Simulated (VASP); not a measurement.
# PbSeS in VASP: a series of runs

Aim: see how the results for PbSeS move with the level of theory and the settings. Levels: PBEsol, LDA. Tasks: relaxation of cell and atoms.

Program: VASP 6.6.1. These are calculated values, not measurements. Logs are shortened: lines on timing, memory, paths and dates and some standing lists are left out, and cuts for length are marked.

### Step 1. The cell of the first run

The cell holds a slab with vacuum, 3 atoms: a = 3.824 Å, b = 3.824 Å, c = 30.603 Å, α = 90.00°, β = 90.00°, γ = 120.00°.

### Step 2. Relaxation of cell and atoms, PBEsol

Input file INCAR:

```
ALGO     = Normal         # electronic algorithm
DIPOL    = 0.5 0.5 0.294
EDIFF    = 1E-6           # SCF threshold, eV
EDIFFG   = -0.005         # ionic threshold
ENCUT    = 600            # plane-wave cutoff, eV
GGA      = PS             # functional
IBRION   = 2              # ionic algorithm
IDIPOL   = 3            
ISIF     = 3              # what is computed and relaxed
ISMEAR   = -1             # smearing method
LASPH    = True           # aspherical terms in the spheres
LCHARG   = False          # write CHGCAR
LDIPOL   = True         
LREAL    = False          # projectors in reciprocal space
LWAVE    = False          # write WAVECAR
NELM     = 80             # most SCF steps
NSW      = 80             # ionic steps
PREC     = Accurate       # precision mode
SIGMA    = 0.02           # smearing width, eV
```

Input file KPOINTS:

```
k-points
0
Gamma
  12 12 1
```

Input file POSCAR:

```
PbSeS
1.0
    3.8236397680      0.0000000000      0.0000000000
   -1.9118198840      3.3113691740      0.0000000000
    0.0000000000      0.0000000000     30.6034323592
Pb S Se
1 1 1
Direct
    0.3333333333      0.6666666667      0.2971714100
    0.6666666667      0.3333333333      0.3505088221
    0.6666666667      0.3333333333      0.2345737479
```

Potentials or basis: VASP PAW PBE potentials, release 64 (Pb_d, S, Se).

Command:

```
> cat potpaw_PBE.64/Pb_d/POTCAR potpaw_PBE.64/S/POTCAR potpaw_PBE.64/Se/POTCAR > POTCAR
> mpirun -np 1 vasp_std > vasp.out
```

OUTCAR:

```text
EDIFF = 1E-6
   EDIFFG = -0.005
   ENCUT = 600
   GGA = PS
   IBRION = 2
   ISIF = 3
   ISMEAR = -1
   LASPH = True
   LREAL = False
   NELM = 80
   NSW = 80
   PREC = Accurate

 ion  position               nearest neighbor table
   1  0.333  0.667  0.297-   2 2.75   2 2.75   2 2.75   3 2.92   3 2.92   3 2.92
   2  0.667  0.333  0.351-   1 2.75   1 2.75   1 2.75
   3  0.667  0.333  0.235-   1 2.92   1 2.92   1 2.92

  LATTYP: Found a hexagonal cell.
 ALAT       =     3.8236397680
 C/A-ratio  =     8.0037436098

  Lattice vectors:

 A1 = (   3.8236397680,   0.0000000000,   0.0000000000)
 A2 = (  -1.9118198840,   3.3113691740,   0.0000000000)
 A3 = (   0.0000000000,   0.0000000000,  30.6034323592)

Analysis of symmetry for initial positions (statically):
=====================================================================
 Subroutine PRICEL returns:
 Original cell was already a primitive cell.

 Routine SETGRP: Setting up the symmetry group for a
 hexagonal supercell.

 Subroutine GETGRP returns: Found  6 space group operations
 (whereof  6 operations were pure point group operations)
 out of a pool of 24 trial point group operations.

The static configuration has the point symmetry C_3v.

Analysis of symmetry for dynamics (positions and initial velocities):
=====================================================================
 Subroutine PRICEL returns:
 Original cell was already a primitive cell.

 Routine SETGRP: Setting up the symmetry group for a
 hexagonal supercell.

 Subroutine GETGRP returns: Found  6 space group operations
 (whereof  6 operations were pure point group operations)
 out of a pool of 24 trial point group operations.

The dynamic configuration has the point symmetry C_3v.

 Subroutine INISYM returns: Found  6 space group operations
 (whereof  6 operations are pure point group operations),
 and found     1 'primitive' translations

----------------------------------------------------------------------------------------

                                     Primitive cell
[... 134 lines left out ...]
  free energy    TOTEN  =       -11.47872644 eV

  energy without entropy =      -11.47535359  energy(sigma->0) =      -11.47704001

------------------------ aborting loop because EDIFF is reached ----------------------------------------

  FORCE on cell =-STRESS in cart. coord.  units (eV):
  Direction    XX          YY          ZZ          XY          YZ          ZX
  --------------------------------------------------------------------------------------
  -------------------------------------------------------------------------------------
  Total       -1.3719921     -1.3719921     -0.8711210      0.0000000      0.0000000      0.0000000
  in kB       -5.6729307     -5.6729307     -3.6019226      0.0000000      0.0000000      0.0000000
  external PRESSURE =      -4.9825946 kB  Pullay stress =       0.0000000 kB
[... 92 lines left out ...]
  FREE ENERGIE OF THE ION-ELECTRON SYSTEM (eV)
  ---------------------------------------------------
  free  energy   TOTEN  =       -11.5094805561 eV

  energy  without entropy=      -11.5053584017  energy(sigma->0) =      -11.50741948

 vacuum level on the upper side and lower side of the slab       (xc-potential included)        -0.006        -0.282

[... ionic steps 4 to 10 ...]

--------------------------------------- Ionic step       11  -------------------------------------------

 number of electron      26.0000002 magnetization

------------------------ aborting loop because EDIFF is reached ----------------------------------------
[... 32 lines left out ...]
--------------------------------------- Ionic step       12  -------------------------------------------

 number of electron      26.0000002 magnetization

 dipolmoment           0.000000      0.000000      0.019298 electrons x Angstroem

------------------------ aborting loop because EDIFF is reached ----------------------------------------

  FORCE on cell =-STRESS in cart. coord.  units (eV):
  Direction    XX          YY          ZZ          XY          YZ          ZX
  --------------------------------------------------------------------------------------
  -------------------------------------------------------------------------------------
  Total        0.0051248      0.0051248     -0.0191468     -0.0000000     -0.0000000      0.0000000
  in kB        0.0222346      0.0222346     -0.0830711     -0.0000000     -0.0000000      0.0000000
  external PRESSURE =      -0.0128673 kB  Pullay stress =       0.0000000 kB
[... 24 lines left out ...]
--------------------------------------- Ionic step       13  -------------------------------------------

 number of electron      26.0000002 magnetization

 dipolmoment          -0.000000      0.000000      0.019013 electrons x Angstroem

 Free energy of the ion-electron system (eV)
  ---------------------------------------------------
  ext. energy  EPLUGINS =         0.00000000
  ---------------------------------------------------
  free energy    TOTEN  =       -11.51219984 eV

  energy without entropy =      -11.51021699  energy(sigma->0) =      -11.51120842

 E-fermi :  -3.9612     XC(G=0):  -2.3766

 val. band max:       -3.9992981842   @ k =   0.4167   0.0833   0.0000
 cond. band min:      -3.9049346291   @ k =   0.1667   0.0000   0.0000
 fundamental gap:      0.0943635550
 Fermi energy:        -3.9611580689

 k-point     1 :       0.0000    0.0000    0.0000
  band No.  band energies     occupation
      1     -20.5806      2.00000
      2     -20.5806      2.00000
      3     -20.5004      2.00000
      4     -20.4401      2.00000
      5     -20.4401      2.00000
      6     -17.6345      2.00000
[... 359 lines left out ...]
      6     -15.7379      2.00000
[... 9 lines left out ...]
     16       2.0397      0.00000
     17       2.1072      0.00000

------------------------ aborting loop because EDIFF is reached ----------------------------------------

 vacuum level on the upper side and lower side of the slab       (xc-potential included)         0.133        -0.147

  FORCE on cell =-STRESS in cart. coord.  units (eV):
  Direction    XX          YY          ZZ          XY          YZ          ZX
  --------------------------------------------------------------------------------------
  -------------------------------------------------------------------------------------
  Total        0.0096884      0.0096884      0.0041137      0.0000000      0.0000000      0.0000000
  in kB        0.0420410      0.0420410      0.0178506      0.0000000      0.0000000      0.0000000
  external PRESSURE =       0.0339776 kB  Pullay stress =       0.0000000 kB
[... 18 lines left out ...]
  FREE ENERGIE OF THE ION-ELECTRON SYSTEM (eV)
  ---------------------------------------------------
  free  energy   TOTEN  =       -11.5121998432 eV

  energy  without entropy=      -11.5102169913  energy(sigma->0) =      -11.51120842

 reached required accuracy - stopping structural energy minimisation

 vacuum level on the upper side and lower side of the slab         2.280         1.996
```

Wall time 15 min (1 thread of Intel Xeon 6975P-C (Granite Rapids), shared host); peak memory 0.74 GiB.

Results:

- Free energy: -11.5122 eV
- Relaxed cell: a = 3.739 Å, b = 3.739 Å, c = 30.493 Å, α = 90.00°, β = 90.00°, γ = 120.00°
- Space group after relaxing (to 0.05 Å): P3m1 (No. 156)
- Energy gained by relaxing: 11.2 meV/atom
- Ionic steps: 13
- Largest force after relaxing: 0.005 eV/Å
- Band gap on the k mesh: zero (band 13 reaches -3.69 eV, above the bottom of band 14 at -4.23 eV)

Forces on the atoms (eV/Å):
```
Pb   0.000  0.000  0.002
S    0.000  0.000  0.003
Se   0.000  0.000 -0.005
```

Step by step:
```
step  energy change (eV)  largest force (eV/Å)  pressure (GPa)  volume (Å³)
   1              0.0000                0.2587           -0.50       387.48
   2             -0.0273                0.2766            0.19       365.38
   3             -0.0308                0.1348            0.00       370.65
   4             -0.0330                0.0457            0.00       369.73
   5             -0.0332                0.0578            0.00       369.38
   6             -0.0332                0.0615            0.00       369.34
   7             -0.0334                0.0328            0.00       369.30
   8             -0.0334                0.0138            0.00       369.27
   9             -0.0335                0.0142            0.00       369.28
  10             -0.0335                0.0151            0.00       369.28
  11             -0.0334                0.0235            0.00       369.29
  12             -0.0335                0.0150            0.00       369.28
  13             -0.0335                0.0049            0.00       369.22
```

Final structure:
```
CELL_PARAMETERS angstrom
3.73918 0.00000 0.00000
-1.86959 3.23823 0.00000
0.00000 0.00000 30.49326
ATOMIC_POSITIONS crystal
Pb 0.33333 0.66667 0.29719
S 0.66667 0.33333 0.35041
Se 0.66667 0.33333 0.23465
```

Caveat: the PAW data sets were made with another functional, which shifts forces and pressure a little; spin-orbit coupling is left out, which moves the levels of the heavy elements.

### Step 3. Relaxation of cell and atoms, LDA

Input file INCAR:

```
  PREC = Accurate
  ENCUT = 600
  EDIFF = 1E-6
  ISMEAR = -1
  SIGMA = 0.02
  LREAL = False
  LASPH = True
  NELM = 100
  ALGO = Normal
  ISIF = 3
  LWAVE = False
  LCHARG = False
  LDIPOL = True
  IDIPOL = 3
  DIPOL = 0.5 0.5 0.294
  GGA = CA
  IBRION = 2
  NSW = 80
  EDIFFG = -0.005
```

Input file KPOINTS:

```
regular mesh
0
Gamma
  12 12 1
```

POSCAR is that of step 2.

Potentials or basis: VASP PAW LDA potentials, release 64 (Pb_d, S, Se).

Command:

```
> cat potpaw_LDA.64/Pb_d/POTCAR potpaw_LDA.64/S/POTCAR potpaw_LDA.64/Se/POTCAR > POTCAR
> mpirun -np 1 vasp_std > vasp.out
```

OUTCAR:

```text
PREC = Accurate
   ENCUT = 600
   EDIFF = 1E-6
   ISMEAR = -1
   LREAL = False
   LASPH = True
   NELM = 100
   ISIF = 3
   GGA = CA
   IBRION = 2
   NSW = 80
   EDIFFG = -0.005

 ion  position               nearest neighbor table
   1  0.333  0.667  0.297-   2 2.75   2 2.75   2 2.75   3 2.92   3 2.92   3 2.92
   2  0.667  0.333  0.351-   1 2.75   1 2.75   1 2.75
   3  0.667  0.333  0.235-   1 2.92   1 2.92   1 2.92

  LATTYP: Found a hexagonal cell.
 ALAT       =     3.8236397680
 C/A-ratio  =     8.0037436098

  Lattice vectors:

 A1 = (   3.8236397680,   0.0000000000,   0.0000000000)
 A2 = (  -1.9118198840,   3.3113691740,   0.0000000000)
 A3 = (   0.0000000000,   0.0000000000,  30.6034323592)

Analysis of symmetry for initial positions (statically):
=====================================================================
 Subroutine PRICEL returns:
 Original cell was already a primitive cell.

 Routine SETGRP: Setting up the symmetry group for a
 hexagonal supercell.

 Subroutine GETGRP returns: Found  6 space group operations
 (whereof  6 operations were pure point group operations)
 out of a pool of 24 trial point group operations.

The static configuration has the point symmetry C_3v.

Analysis of symmetry for dynamics (positions and initial velocities):
[... 271 lines left out ...]
[... ionic steps 4 to 7 ...]

--------------------------------------- Ionic step        8  -------------------------------------------

 number of electron      25.9999999 magnetization

------------------------ aborting loop because EDIFF is reached ----------------------------------------
[... 71 lines left out ...]
 number of electron      25.9999999 magnetization

 dipolmoment          -0.000000      0.000000      0.018230 electrons x Angstroem

 Free energy of the ion-electron system (eV)
  ---------------------------------------------------
  ext. energy  EPLUGINS =         0.00000000
  ---------------------------------------------------
  free energy    TOTEN  =       -12.26261318 eV

  energy without entropy =      -12.26119043  energy(sigma->0) =      -12.26190181

 E-fermi :  -4.0403     XC(G=0):  -2.4411

 val. band max:       -4.0850665417   @ k =   0.4167   0.0833   0.0000
 cond. band min:      -3.9619321332   @ k =   0.1667   0.0000   0.0000
 fundamental gap:      0.1231344085
 Fermi energy:        -4.0402725736

 k-point     1 :       0.0000    0.0000    0.0000
  band No.  band energies     occupation
      1     -20.7375      2.00000
      2     -20.7375      2.00000
      3     -20.6548      2.00000
      4     -20.5888      2.00000
      5     -20.5888      2.00000
      6     -17.8862      2.00000
[... 359 lines left out ...]
      6     -15.8607      2.00000
[... 9 lines left out ...]
     16       2.0008      0.00000
     17       2.0635      0.00000

------------------------ aborting loop because EDIFF is reached ----------------------------------------

 vacuum level on the upper side and lower side of the slab       (xc-potential included)         0.130        -0.143

  FORCE on cell =-STRESS in cart. coord.  units (eV):
  Direction    XX          YY          ZZ          XY          YZ          ZX
  --------------------------------------------------------------------------------------
  -------------------------------------------------------------------------------------
  Total        0.0117010      0.0117010     -0.0008077      0.0000000      0.0000000      0.0000000
  in kB        0.0520073      0.0520073     -0.0035902      0.0000000      0.0000000      0.0000000
  external PRESSURE =       0.0334748 kB  Pullay stress =       0.0000000 kB
[... 18 lines left out ...]
  FREE ENERGIE OF THE ION-ELECTRON SYSTEM (eV)
  ---------------------------------------------------
  free  energy   TOTEN  =       -12.2626131790 eV

  energy  without entropy=      -12.2611904317  energy(sigma->0) =      -12.26190181

 reached required accuracy - stopping structural energy minimisation

 vacuum level on the upper side and lower side of the slab         2.363         2.085
```

OSZICAR:

```text
N       E                     dE             d eps       ncg     rms          rms(c)
DAV:   1     0.241983069906E+03    0.24198E+03   -0.98824E+03   678   0.122E+03
DAV:   2     0.163652937581E+02   -0.22562E+03   -0.22333E+03   915   0.288E+02
DAV:   3    -0.114672056324E+02   -0.27832E+02   -0.27598E+02   782   0.119E+02
[... 129 lines left out ...]
DAV:   1    -0.122626168685E+02   -0.12897E-04   -0.11203E-03   971   0.301E-01    0.194E-02
DAV:   2    -0.122626125157E+02    0.43528E-05   -0.51367E-05   917   0.803E-02    0.975E-03
DAV:   3    -0.122626134150E+02   -0.89937E-06   -0.41508E-05   831   0.400E-02    0.571E-03
DAV:   4    -0.122626123845E+02    0.10305E-05   -0.18949E-05   730   0.217E-02    0.184E-03
DAV:   5    -0.122626131790E+02   -0.79448E-06   -0.16674E-06   643   0.103E-02
  10 F= -.12262613E+02 E0= -.12261902E+02  d E =-.193284E-04
```

CONTCAR:

```text
PbSeS
   1.00000000000000
     3.7010040921396703   -0.0000000000000000    0.0000000000000000
    -1.8505020460698351    3.2051635632954838    0.0000000000000000
    -0.0000000000000000    0.0000000000000000   30.3877907320978622
  Pb              S               Se
     1     1     1
Direct
     0.3333333332999970    0.6666666667000030    0.2971542052163439
     0.6666666667000030    0.3333333332999970    0.3503499340999473
     0.6666666667000030    0.3333333332999970    0.2347498406837032

  0.00000000E+00  0.00000000E+00  0.00000000E+00
  0.00000000E+00  0.00000000E+00  0.00000000E+00
  0.00000000E+00  0.00000000E+00  0.00000000E+00
```

Run time: 14 min. Hardware: 1 thread of Intel Xeon 6975P-C (Granite Rapids), shared host; peak memory 0.58 GiB.

What came out:

```
Free energy                            : -12.2626 eV
Relaxed cell                           : a = 3.701 Å, b = 3.701 Å, c = 30.388 Å, α = 90.00°, β = 90.00°, γ = 120.00°
Space group after relaxing (to 0.05 Å) : P3m1 (No. 156)
Energy gained by relaxing              : 25.8 meV/atom
Ionic steps                            : 10
Largest force after relaxing           : 0.004 eV/Å
Band gap on the k mesh                 : zero (band 13 reaches -3.73 eV, above the bottom of band 14 at -4.33 eV)
```

Forces in eV/Å, atoms in the order of the input:
```
Pb   0.000  0.000  0.004
S    0.000  0.000 -0.002
Se   0.000  0.000 -0.001
```

Step by step:
| step | energy change (eV) | largest force (eV/Å) | pressure (GPa) | volume (Å³) |
| --- | --- | --- | --- | --- |
| 1 | 0.0000 | 0.4185 | -0.77 | 387.48 |
| 2 | -0.0607 | 0.4721 | 0.36 | 353.72 |
| 3 | -0.0718 | 0.1992 | 0.00 | 362.61 |
| 4 | -0.0767 | 0.0642 | 0.00 | 361.17 |
| 5 | -0.0771 | 0.0787 | 0.00 | 360.64 |
| 6 | -0.0774 | 0.0333 | 0.00 | 360.58 |
| 7 | -0.0774 | 0.0158 | 0.00 | 360.55 |
| 8 | -0.0775 | 0.0162 | 0.00 | 360.56 |
| 9 | -0.0775 | 0.0067 | 0.00 | 360.42 |
| 10 | -0.0775 | 0.0035 | 0.00 | 360.47 |

Final structure:
```xyz
3
Lattice="3.7010 0.0000 0.0000 -1.8505 3.2052 0.0000 0.0000 0.0000 30.3878" Properties=species:S:1:pos:R:3 pbc="T T T"
Pb    0.0000    2.1368    9.0299
S     1.8505    1.0684   10.6464
Se    1.8505    1.0684    7.1335
```

Levels at points of the mesh, in eV from the Fermi level:
| k point | band 10 | band 11 | band 12 | band 13 | band 14 | band 15 | band 16 | band 17 |
| --- | --- | --- | --- | --- | --- | --- | --- | --- |
| (0.00, 0.00, 0.00) | -0.69 | -0.69 | 0.28 | 0.31 | 0.31 | 4.04 | 5.11 | 5.11 |
| (0.50, 0.00, 0.00) | -3.71 | -2.02 | -0.55 | -0.41 | -0.29 | 2.71 | 4.48 | 5.31 |

Caveat: spin-orbit coupling is left out, which moves the levels of the heavy elements.
